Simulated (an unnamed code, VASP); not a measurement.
## BiTe3 in VASP and in the unnamed code

```
Bi Te
1.0
     5.65649    0.00000    0.00000
    -2.82824    4.89866    0.00000
     0.00000    0.00000    5.99402
Bi Te
1 3
Direct
  0.00000 0.00000 0.00000
  0.33333 0.66667 0.00000
  0.66667 0.33333 0.00000
  0.00000 0.00000 0.50000
```

Alike in both runs: task relaxation of cell and atoms; functional PBE; k mesh 12 × 12 × 8; occupations gaussian, width 0.1 eV; no spin polarisation.

```csv
,VASP,unnamed code
version,VASP 6.6.1,unnamed code
potentials or method,"VASP PAW PBE potentials, release 64 (Bi_d, Te)","scalar-relativistic, plane waves, PAW"
plane-wave cutoff (eV),600,420
valence electrons in the cell,33,63
```

|  | VASP | unnamed code | unnamed code less VASP |
| --- | --- | --- | --- |
| gap on the k mesh at the Fermi level, each at its own relaxed structure (eV) | none | none | - |
| relaxed volume (Å³/atom) | 41.74 | 41.81 | +0.068 |
| relaxed length of the cell vector where the two differ most in proportion (Å) | 5.668 | 5.671 | +0.0035 |

A gap of «none» marks a metal or a gap that the smearing closes. VASP's potentials hold 33 valence electrons a cell and the unnamed code's 63, so a difference there can come from the potentials and not from the codes.

Spin-orbit coupling is off throughout.

Cost of the runs:

|  | VASP | unnamed code |
| --- | --- | --- |
| wall time | not given | 205 s |
| run on | 1 core | 1 thread |
| processor | AMD EPYC 9R45 (Zen 5) | Intel Xeon at 2.5 GHz (Skylake/Cascade Lake) |
| launch command | `mpirun -np 1 vasp_std > vasp.out` | `dft run input.yaml --threads 1 --pin off --max-ram 2560MiB --backend cpu --events-out ev --progress --plain --runs-dir out` |

Each run was timed once on a host shared with other jobs, which can slow it. The unnamed code's time covers its whole relaxation, of 3 steps. The unnamed code was a development build.
